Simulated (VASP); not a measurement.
Wanted: the native input for a VASP 6.6.1 run.

| Item | Value |
| --- | --- |
| Task | single point |
| Functional | r2SCAN |
| Potentials or basis | VASP PAW PBE potentials, release 64 (Ta_pv, N) |
| Cutoff | 520 eV |
| k mesh | 18 × 18 × 18 |
| Occupations | gaussian, width 0.15 eV |
| Spin | no spin polarisation |
| Dipole correction | no |
| Further INCAR settings | ALGO = Normal; EDIFF = 1e-06; NBANDS = 15 |

Crystal: TaN.

```
CELL_PARAMETERS angstrom
0.00000 2.17900 2.17900
2.17900 0.00000 2.17900
2.17900 2.17900 0.00000
ATOMIC_POSITIONS crystal
Ta 0.50000 0.50000 0.50000
N 0.84511 0.05163 0.94837
```

This cell differs from its parent crystal: atom 2 (N) moved by (-0.450, -0.225) A along y and z.

The input as run:

POSCAR

```
TaN
1.0
    0.0000000000      2.1790000000      2.1790000000
    2.1790000000      0.0000000000      2.1790000000
    2.1790000000      2.1790000000      0.0000000000
Ta N
1 1
Direct
    0.5000000000      0.5000000000      0.5000000000
   -0.1548875631      0.0516291877     -0.0516291877
```

INCAR.step1

```
PREC = Accurate ; ENCUT = 520
ISMEAR = 0 ; SIGMA = 0.15
LREAL = False ; LASPH = True
NELM = 100 ; NBANDS = 15
GGA = PE ; ALGO = Normal
EDIFF = 1E-4 ; LWAVE = True
LCHARG = False
```

INCAR.step2

```
PREC = Accurate ; ENCUT = 520
EDIFF = 1E-6 ; ISMEAR = 0
SIGMA = 0.15 ; LREAL = False
LASPH = True ; NELM = 100
ALGO = Normal ; ISIF = 2
LWAVE = False ; LCHARG = True
METAGGA = R2SCAN ; LMIXTAU = True
LELF = True ; LVHAR = True
NBANDS = 15 ; ISTART = 1
```

KPOINTS

```
regular mesh
0
Gamma
  18 18 18
```

Potentials or basis: VASP PAW PBE potentials, release 64 (Ta_pv, N).

Launch:

```bash
$ cat potpaw_PBE.64/Ta_pv/POTCAR potpaw_PBE.64/N/POTCAR > POTCAR
$ cp INCAR.step1 INCAR
$ mpirun -np 1 vasp_std > vasp.out
$ cp INCAR.step2 INCAR
$ mpirun -np 1 vasp_std > vasp.out
```

Results of the run:

- Pressure: 61.1 GPa
- Largest force: 9.199 eV/Å
- Band gap on the k mesh: zero (bands 8 and 9 overlap by 2.92 eV)

Caveat: the cell differs from its parent crystal (atom 2 (N) moved by (-0.450, -0.225) A along y and z); the stress differs along the axes, from 14 to 134 GPa; the PAW data sets were made with another functional, which shifts forces and pressure a little; spin-orbit coupling is left out, which moves the levels of the heavy elements.

Run time: 7.4 min on 1 thread of Intel(R) Xeon(R) 6975P-C (Granite Rapids) (shared host), peak memory 0.56 GiB.
